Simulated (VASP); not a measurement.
Set up this calculation in VASP 6.6.1, as the native input.

| Quantity | Value |
| --- | --- |
| Task | single point |
| Functional | PBE |
| Potentials or basis | VASP PAW PBE potentials, release 64 (Cr_pv, S, Se) |
| Cutoff | 400 eV |
| k mesh | 6 × 6 × 1 |
| Occupations | gaussian, width 0.01 eV |
| Spin | no spin polarisation |
| Dipole correction | yes |
| Further INCAR settings | ALGO = Normal; EDIFF = 1e-06; NBANDS = 19; NELMDL = -8 |

The structure of CrSeS lies in POSCAR:

```
CrSeS
1.0
    3.1546729291      0.0000000000      0.0000000000
   -1.5773364646      2.7320268972      0.0000000000
    0.0000000000      0.0000000000     29.8097977360
Cr S Se
1 1 1
Direct
    0.0000000000      0.0000000000      0.3046117830
    0.3333333333      0.6666666667      0.3508380494
    0.6666666667      0.3333333333      0.2502926433
```

The input as run:

INCAR

```
SYSTEM = CrSeS
  ALGO = Normal
  DIPOL = 0.5 0.5 0.302
  EDIFF = 1E-6
  ENCUT = 400
  GGA = PE
  GGA_COMPAT = .False.
  IDIPOL = 3
  ISIF = 2
  ISMEAR = 0
  LASPH = .True.
  LCHARG = .False.
  LDIPOL = .True.
  LREAL = .False.
  LWAVE = .False.
  NBANDS = 19
  NELM = 120
  NELMDL = -8
  PREC = Accurate
  SIGMA = 0.01
```

KPOINTS

```
k-points
0
Gamma
  6 6 1
  0 0 0
```

Potentials or basis: VASP PAW PBE potentials, release 64 (Cr_pv, S, Se).

Run with:

```bash
$ cat potpaw_PBE.64/Cr_pv/POTCAR potpaw_PBE.64/S/POTCAR potpaw_PBE.64/Se/POTCAR > POTCAR
$ mpirun -np 1 vasp_std > vasp.out
```

Results of the run:

```yaml
Largest_force: 0.255 eV/Å
Band_gap_on_the_k_mesh: zero (filled and empty bands overlap)
```

Caveat: the k points lie up to 0.38 Å⁻¹ apart; the run has no spin polarisation.

It took 33 s on 1 thread of Intel(R) Xeon(R) 6975P-C (Granite Rapids), with other jobs on the host, peak memory 0.32 GiB.
